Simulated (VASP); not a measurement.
A run of VASP 6.6.1:

File INCAR:

```
ALGO = Normal
EDIFF = 1E-7
EDIFFG = -0.01
ENCUT = 600
GGA = PS
GGA_COMPAT = F
IBRION = 2
ISIF = 3
ISMEAR = 0
LASPH = T
LCHARG = F
LREAL = F
LWAVE = F
NELM = 120
NELMIN = 4
NSW = 80
PREC = Accurate
SIGMA = 0.01
```

Contents of KPOINTS:

```
k-points
0
Gamma
  4 4 4
```

The input POSCAR:

```
Na3BrO
1.0
    4.5331300000      0.0000000000      0.0000000000
    0.0000000000      4.5331300000      0.0000000000
    0.0000000000      0.0000000000      4.5331300000
Na Br O
3 1 1
Direct
    0.0000000000      0.5000000000      0.5000000000
    0.5000000000      0.0000000000      0.5000000000
    0.5000000000      0.5000000000      0.0000000000
    0.0000000000      0.0000000000      0.0000000000
    0.5000000000      0.5000000000      0.5000000000
```

Potentials or basis: VASP PAW PBE potentials, release 64 (Na_pv, Br, O).

Launch:

```sh
$ cat potpaw_PBE.64/Na_pv/POTCAR potpaw_PBE.64/Br/POTCAR potpaw_PBE.64/O/POTCAR > POTCAR
$ mpirun -np 1 vasp_std > vasp.out
```

Hardware: 1 thread of Intel Xeon 8481C, with other jobs on the host.

Estimate the wall time of this run.

It took 51 s on 1 thread of Intel Xeon 8481C, on a shared host, peak memory 0.22 GiB. Counts: scf iterations 29, k points 10, ion steps 3.
